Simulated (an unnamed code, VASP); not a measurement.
**HfC5 in VASP and in the unnamed code**

INCAR

```
PREC     = Accurate       # precision mode
ENCUT    = 600            # plane-wave cutoff, eV
EDIFF    = 1E-6           # SCF threshold, eV
ISMEAR   = 0              # smearing method
SIGMA    = 0.1            # smearing width, eV
LREAL    = False          # projectors in reciprocal space
LASPH    = True           # aspherical terms in the spheres
NELM     = 60             # most SCF steps
ALGO     = Normal         # electronic algorithm
ISIF     = 3              # what is computed and relaxed
LWAVE    = False          # write WAVECAR
LCHARG   = False          # write CHGCAR
GGA      = PE             # functional
IBRION   = 2              # ionic algorithm
NSW      = 90             # ionic steps
EDIFFG   = -0.04          # ionic threshold
```

Contents of KPOINTS:

```
Automatic mesh
0
Gamma
  6 6 2
```

File POSCAR:

```
HfC5
1.0
    3.0063456200      0.0000000000      0.0000000000
   -1.5031728100      2.6035716800      0.0000000000
    0.0000000000      0.0000000000     14.2595970600
Hf C
1 5
Direct
    0.0000000000      0.0000000000      0.0000000000
    0.6666666700      0.3333333300      0.8533704300
    0.0000000000      0.0000000000      0.6760535800
    0.6666666700      0.3333333300      0.5000000000
    0.0000000000      0.0000000000      0.3239464200
    0.6666666700      0.3333333300      0.1466295700
```

Input for the unnamed code:

```yaml
crystal:
  lattice:
    - [3.00634562, 0.0, 0.0]
    - [-1.50317281, 2.60357168, 0.0]
    - [0.0, 0.0, 14.25959706]
  atoms:
    - { symbol: Hf, position: [0.0, 0.0, 0.0] }
    - { symbol: C, position: [0.66666667, 0.33333333, 0.85337043] }
    - { symbol: C, position: [0.0, 0.0, 0.67605358] }
    - { symbol: C, position: [0.66666667, 0.33333333, 0.5] }
    - { symbol: C, position: [0.0, 0.0, 0.32394642] }
    - { symbol: C, position: [0.66666667, 0.33333333, 0.14662957] }
basis:
  ecutwfc: 420
kpoints:
  mp_grid: { grid: [6, 6, 2] }
hamiltonian:
  xc: pbe
scf:
  occupations: { method: gaussian, width: 0.1 }
  lower_state_search: "off"
output:
  forces: true
  stress: true
  eigenvalues: true
relax:
  adjacent_minimum: "off"
  f_tol: 0.04
  max_steps: 70
  cell: { stress_tol: 0.4 }
```

Change from the starting cell: species swapped into the Ca5Mg type (P-6m2, No. 187).

Alike in both runs: task relaxation of cell and atoms; functional PBE; k mesh 6 × 6 × 2; occupations gaussian, width 0.1 eV; no spin polarisation.

|  | VASP | unnamed code |
| --- | --- | --- |
| version | VASP 6.6.1 | unnamed code |
| potentials or method | VASP PAW PBE potentials, release 64 (Hf_pv, C), cutoff 600 eV | scalar-relativistic, plane waves, PAW |
| valence electrons in the cell | 30 | 46 |

|  | VASP | unnamed code | unnamed code less VASP |
| --- | --- | --- | --- |
| gap on the k mesh at the Fermi level, each at its own relaxed structure (eV) | none | none | - |
| relaxed volume (Å³/atom) | 8.88 | 8.90 | +0.025 |
| relaxed cell length with the largest relative difference (Å) | 8.794 | 8.807 | +0.0125 |

A gap of «none» marks a metal or a gap that the smearing closes. VASP's potentials hold 30 valence electrons a cell and the unnamed code's 46, so a difference there can come from the potentials and not from the codes.

The k mesh is coarse, so the values compare programs but aren't converged. Neither program's run includes spin-orbit coupling. Noted on VASP's run: the volume moved by over 15 %.

Time and hardware:

|  | VASP | unnamed code |
| --- | --- | --- |
| wall time | not given | 187 s |
| run on | 1 core | 1 thread |
| processor | Intel Xeon 6975P-C (Granite Rapids) | AMD EPYC 7R43 (Zen 3) |
| launch command | `mpirun -np 1 vasp_std > vasp.out` | `dft run input.yaml --threads 1 --pin off --max-ram 2560MiB --backend cpu --events-out ev --progress --plain --runs-dir out` |

Each time is that of a single run on a host shared with other jobs, which can slow it. The unnamed code's time covers its whole relaxation, of 31 steps. The unnamed code was a development build.
